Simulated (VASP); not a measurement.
# SnS2 (P-3m1) in VASP: a series of runs

The runs below take SnS2 through single point, with r2SCAN+U, PBEsol+U, PBE+U.

All numbers are computed with VASP 6.6.1; they aren't measurements. Logs are shortened: lines on timing, memory, paths and dates and some standing lists are left out, and cuts for length are marked.

**1. The cell of the first run**

It takes space group P-3m1 (No. 164, trigonal). The conventional cell has a = 3.674 Å, b = 3.674 Å, c = 6.229 Å, α = 90.00°, β = 90.00°, γ = 120.00°. Within 3.4 Å of Sn (site symmetry -3m) lie 6 S at 2.58 Å. Within 3.4 Å of S (site symmetry 3m) lie 3 Sn at 2.58 Å.

**2. Single point, r2SCAN+U**

POSCAR reads:

```
SnS2
1.0
    3.6743056006      0.0000000000      0.0000000000
   -1.8371528003      3.1820419914      0.0000000000
    0.0000000000      0.0000000000      6.2288318400
Sn S
1 2
Direct
    0.0000000000      0.0000000000      0.0000000000
    0.3333333333      0.6666666667      0.2346534700
    0.6666666667      0.3333333333      0.7653465300
```

INCAR.step1 reads:

```
SYSTEM = SnS2
ALGO     = Normal         ! electronic algorithm
EDIFF    = 1E-5           ! SCF threshold, eV
ENCUT    = 550            ! plane-wave cutoff, eV
GGA      = PE             ! functional
GGA_COMPAT= .False.      
ISMEAR   = 0              ! smearing method
LASPH    = .True.         ! aspherical terms in the spheres
LCHARG   = .False.        ! write CHGCAR
LDAU     = .True.         ! DFT+U
LDAUJ    = 0 0          
LDAUL    = -1 1           ! shell
LDAUTYPE = 2            
LDAUU    = 0 4.1          ! U, eV
LREAL    = .False.        ! projectors in reciprocal space
LWAVE    = .True.         ! write WAVECAR
NBANDS   = 20             ! bands
NELM     = 200            ! most SCF steps
PREC     = Accurate       ! precision mode
SIGMA    = 0.01           ! smearing width, eV
```

INCAR.step2 reads:

```
SYSTEM = SnS2
ALGO     = Normal         ! electronic algorithm
EDIFF    = 1E-6           ! SCF threshold, eV
ENCUT    = 550            ! plane-wave cutoff, eV
GGA_COMPAT= .False.      
ISIF     = 2              ! what is computed and relaxed
ISMEAR   = 0              ! smearing method
ISTART   = 1            
LASPH    = .True.         ! aspherical terms in the spheres
LCHARG   = .False.        ! write CHGCAR
LDAU     = .True.         ! DFT+U
LDAUJ    = 0 0          
LDAUL    = -1 1           ! shell
LDAUPRINT= 1            
LDAUTYPE = 2            
LDAUU    = 0 4.1          ! U, eV
LMIXTAU  = .True.       
LREAL    = .False.        ! projectors in reciprocal space
LWAVE    = .False.        ! write WAVECAR
METAGGA  = R2SCAN         ! meta-GGA
NBANDS   = 20             ! bands
NELM     = 200            ! most SCF steps
PREC     = Accurate       ! precision mode
SIGMA    = 0.01           ! smearing width, eV
```

KPOINTS reads:

```
k-points
0
Gamma
  2 2 1
  0 0 0
```

Potentials or basis: VASP PAW PBE potentials, release 64 (Sn_d, S).

Command:

```sh
cat potpaw_PBE.64/Sn_d/POTCAR potpaw_PBE.64/S/POTCAR > POTCAR
cp INCAR.step1 INCAR
mpirun -np 1 vasp_std > vasp.out
cp INCAR.step2 INCAR
mpirun -np 1 vasp_std > vasp.out
```

OUTCAR:

```text
SYSTEM = SnS2
   EDIFF = 1E-6
   ENCUT = 550
   ISIF = 2
   ISMEAR = 0
   ISTART = 1
   LASPH = .True.
   LREAL = .False.
   METAGGA = R2SCAN
   NELM = 200
   PREC = Accurate

 ion  position               nearest neighbor table
   1  0.000  0.000  0.000-   2 2.58   3 2.58   3 2.58   2 2.58   3 2.58   2 2.58
   2  0.333  0.667  0.235-   1 2.58   1 2.58   1 2.58
   3  0.667  0.333  0.765-   1 2.58   1 2.58   1 2.58

  LATTYP: Found a hexagonal cell.
 ALAT       =     3.6743056006
 C/A-ratio  =     1.6952405480

  Lattice vectors:

 A1 = (   3.6743056006,   0.0000000000,   0.0000000000)
 A2 = (  -1.8371528003,   3.1820419914,   0.0000000000)
 A3 = (   0.0000000000,   0.0000000000,   6.2288318400)

Analysis of symmetry for initial positions (statically):
=====================================================================
 Subroutine PRICEL returns:
 Original cell was already a primitive cell.

 Routine SETGRP: Setting up the symmetry group for a
 hexagonal supercell.

 Subroutine GETGRP returns: Found 12 space group operations
 (whereof 12 operations were pure point group operations)
 out of a pool of 24 trial point group operations.

The static configuration has the point symmetry D_3d.

Analysis of symmetry for dynamics (positions and initial velocities):
=====================================================================
 Subroutine PRICEL returns:
 Original cell was already a primitive cell.

 Routine SETGRP: Setting up the symmetry group for a
 hexagonal supercell.

 Subroutine GETGRP returns: Found 12 space group operations
 (whereof 12 operations were pure point group operations)
 out of a pool of 24 trial point group operations.

The dynamic configuration has the point symmetry D_3d.

 Subroutine INISYM returns: Found 12 space group operations
 (whereof 12 operations are pure point group operations),
 and found     1 'primitive' translations

----------------------------------------------------------------------------------------

                                     Primitive cell

  volume of cell :      72.8262

  direct lattice vectors                    reciprocal lattice vectors
     3.674305601  0.000000000  0.000000000     0.272160269  0.157131804  0.000000000
    -1.837152800  3.182041991  0.000000000     0.000000000  0.314263609  0.000000000
     0.000000000  0.000000000  6.228831840     0.000000000  0.000000000  0.160543747

  length of vectors
     3.674305601  3.674305601  6.228831840     0.314263609  0.314263609  0.160543747

  position of ions in fractional coordinates (direct lattice)
     0.000000000  0.000000000  0.000000000
     0.333333333  0.666666667  0.234653470
     0.666666667  0.333333333  0.765346530

  ion indices of the primitive-cell ions
   primitive index   ion index
                 1           1
                 2           2
                 3           3

----------------------------------------------------------------------------------------

 KPOINTS: k-points

Automatic generation of k-mesh.
 Grid dimensions read from file:
 generate k-points for:    2    2    1

 Generating k-lattice:

  Cartesian coordinates                     Fractional coordinates (reciprocal lattice)
     0.136080134  0.078565902  0.000000000     0.500000000  0.000000000  0.000000000
     0.000000000  0.157131804  0.000000000     0.000000000  0.500000000  0.000000000
     0.000000000  0.000000000  0.160543747     0.000000000  0.000000000  1.000000000

  Length of vectors
     0.157131804  0.157131804  0.160543747

  Shift w.r.t. Gamma in fractional coordinates (k-lattice)
     0.000000000  0.000000000  0.000000000

 Subroutine IBZKPT returns following result:
 ===========================================

 Found      2 irreducible k-points:

 Following reciprocal coordinates:
            Coordinates               Weight
  0.000000  0.000000  0.000000      1.000000
  0.500000  0.000000  0.000000      3.000000
   k-points           NKPTS =      2   k-points in BZ     NKDIM =      2   number of bands    NBANDS=     20
   number of dos      NEDOS =    301   number of ions     NIONS =      3
   total plane-waves  NPLWV =  37632
   dimension x,y,z NGX =    28 NGY =   28 NGZ =   48
   dimension x,y,z NGXF=    56 NGYF=   56 NGZF=   96
   ions per type =               1   2
   NGX,Y,Z   is equivalent  to a cutoff of  12.67, 12.67, 12.81 a.u.
   NGXF,Y,Z  is equivalent  to a cutoff of  25.34, 25.34, 25.62 a.u.
 SYSTEM =  SnS2
   PREC   = accura    normal or accurate (medium, high low for compatibility)
   ISTART =      1    job   : 0-new  1-cont  2-samecut
   ICHARG =      0    charge: 1-file 2-atom 10-const
   ISPIN  =      1    spin polarized calculation?
   LNONCOLLINEAR =      F non collinear calculations
   LSORBIT =      F    spin-orbit coupling
   LASPH  =      T    aspherical Exc in radial PAW
   ENCUT  =  550.0 eV  40.42 Ry    6.36 a.u.   7.03  7.03 11.91*2*pi/ulx,y,z
   NELM   =    200;   NELMIN=  2; NELMDL=  0     # of ELM steps
   EDIFF  = 0.1E-05   stopping-criterion for ELM
   LREAL  =      F    real-space projection
   EDIFFG = 0.1E-04   stopping-criterion for IOM
   NSW    =      0    number of steps for IOM
   IBRION =     -1    ionic relax: 0-MD 1-quasi-New 2-CG
   NFREE  =      0    steps in history (QN), initial steepest desc. (CG)
   ISIF   =      2    stress and relaxation
   ISYM   =      2    0-nonsym 1-usesym 2-fastsym
   POTIM  = 0.5000    time-step for ionic-motion
   TEBEG  =    0.0;   TEEND  =   0.0 temperature during run
   PSTRESS=    0.0 pullay stress
   NELECT =      26.0000    total number of electrons
   NUPDOWN=      -1.0000    fix difference up-down
   EMIN   =  10.00;   EMAX   =-10.00  energy-range for DOS
   EFERMI =   0.00;   METHOD = LEGACY
   ISMEAR =     0;   SIGMA  =   0.01  broadening in eV -4-tet -1-fermi 0-gaus
   EFERMI_NEDOS =   21; number of points for ismear=-14 and -15
   IALGO  =     38    algorithm
   IMIX   =      4    mixing-type and parameters
     AMIX     =   0.40;   BMIX     =  1.00
     AMIX_MAG =   1.60;   BMIX_MAG =  1.00
  volume/ion in A,a.u.               =      24.28       163.82
  Fermi-wavevector in a.u.,A,eV,Ry     =   1.161368  2.194668 18.351220  1.348777
  Thomas-Fermi vector in A             =   2.297941
   LORBIT       =      0    0 simple, 1 ext, 2 COOP (PROOUT), +10 PAW based schemes
 LDA+U is selected, type is set to LDAUTYPE =  2
   angular momentum for each species LDAUL =    -1    1
   U (eV)           for each species LDAUU =   0.0  4.1
   J (eV)           for each species LDAUJ =   0.0  0.0
   METAGGA = R2SCAN    functional components
   LHFCALC =     F    Hartree Fock is set to
   AEXX    =    0.0000 exact exchange contribution
   IVDW    =     0    specifies the selected vdW correction
   LEPSILON=     F    determine dielectric tensor
   LRPA    =     F    only Hartree local field effects (RPA)
 non-spin polarized calculation
 Gauss-broadening in eV      SIGMA  =   0.01
  energy-cutoff  :      550.00
  volume of cell :       72.83
 maximum number of plane-waves:      2152
   NGX = 15   NGY = 15   NGZ = 23

 number of electron      26.0000004 magnetization

 Free energy of the ion-electron system (eV)
  ---------------------------------------------------
  ext. energy  EPLUGINS =         0.00000000
  ---------------------------------------------------
  free energy    TOTEN  =       -34.77802409 eV

  energy without entropy =      -34.77802409  energy(sigma->0) =      -34.77802409

 E-fermi :   3.8408     XC(G=0):  -9.7379

 val. band max:        3.7253000428   @ k =   0.0000   0.0000   0.0000
 cond. band min:       5.6880829533   @ k =   0.5000   0.0000   0.0000
 fundamental gap:      1.9627829105
 Fermi energy:         3.8408148140

 k-point     1 :       0.0000    0.0000    0.0000
  band No.  band energies     occupation
      1     -17.9639      2.00000
      2     -17.9639      2.00000
      3     -17.9505      2.00000
      4     -17.8903      2.00000
      5     -17.8903      2.00000
      6     -10.5019      2.00000
[... 12 lines left out ...]
     19      13.6726      0.00000
     20      13.6726      0.00000

 k-point     2 :       0.5000    0.0000    0.0000
  band No.  band energies     occupation
      1     -18.0595      2.00000
      2     -17.9557      2.00000
      3     -17.9295      2.00000
      4     -17.8790      2.00000
      5     -17.8322      2.00000
      6      -8.6032      2.00000
[... 12 lines left out ...]
     19      14.4432      0.00000
     20      14.8280      0.00000

------------------------ aborting loop because EDIFF is reached ----------------------------------------

  FORCE on cell =-STRESS in cart. coord.  units (eV):
  Direction    XX          YY          ZZ          XY          YZ          ZX
  --------------------------------------------------------------------------------------
  -------------------------------------------------------------------------------------
  Total        3.3758161      3.3758161     -0.6197628     -0.0000000      0.0000000      0.0000000
  in kB       74.2679743     74.2679743    -13.6347852     -0.0000000      0.0000000      0.0000000
  external PRESSURE =      44.9670544 kB  Pullay stress =       0.0000000 kB

 VOLUME and BASIS-vectors are now :
 -----------------------------------------------------------------------------
  energy-cutoff  :      550.00
  volume of cell :       72.83
      direct lattice vectors                 reciprocal lattice vectors
     3.674305601  0.000000000  0.000000000     0.272160269  0.157131804  0.000000000
    -1.837152800  3.182041991  0.000000000     0.000000000  0.314263609  0.000000000
     0.000000000  0.000000000  6.228831840     0.000000000  0.000000000  0.160543747

 POSITION                                       TOTAL-FORCE (eV/Angst)
 -----------------------------------------------------------------------------------
      0.00000      0.00000      0.00000        -0.000000      0.000000      0.000000
     -0.00000      2.12136      1.46162         0.000000     -0.000000      0.420649
      1.83715      1.06068      4.76721        -0.000000      0.000000     -0.420649
 -----------------------------------------------------------------------------------
    total drift:                                0.000000      0.000000     -0.000000

  FREE ENERGIE OF THE ION-ELECTRON SYSTEM (eV)
  ---------------------------------------------------
  free  energy   TOTEN  =       -34.7780240853 eV

  energy  without entropy=      -34.7780240853  energy(sigma->0) =      -34.77802409
```

It took 23 s on 1 thread of AMD EPYC 7R13 (Zen 3), shared host; peak memory 0.17 GiB.

Results:

* Free energy: -34.7780 eV
* Pressure: 4.5 GPa
* Largest force: 0.421 eV/Å
* Band gap on the k mesh: 1.96 eV (least direct gap 2.12 eV)

Forces on the atoms (eV/Å):
```
Sn   0.000  0.000  0.000
S    0.000  0.000  0.421
S    0.000  0.000 -0.421
```

Stress tensor (GPa, compression positive):
```
 7.43  0.00  0.00
 0.00  7.43  0.00
 0.00  0.00 -1.36
```

Levels at points of the mesh, in eV from the valence-band top:
```csv
k point,band 9,band 10,band 11,band 12,band 13,band 14,band 15,band 16,band 17,band 18
"(0.00, 0.00, 0.00)",-0.54,-0.54,-0.17,-0.17,0.00,2.42,4.15,5.78,5.78,9.02
"(0.50, 0.00, 0.00)",-4.37,-2.47,-2.36,-0.61,-0.16,1.96,5.04,6.61,6.81,8.03
```

Caveat: the k points lie up to 1.01 Å⁻¹ apart, too coarse for converged energies, forces and pressures; the PAW data sets were made with another functional, which shifts forces and pressure a little; spin-orbit coupling is left out, which moves the levels of the heavy elements. A k mesh can miss the band edges.

[end of part 1 of 2]
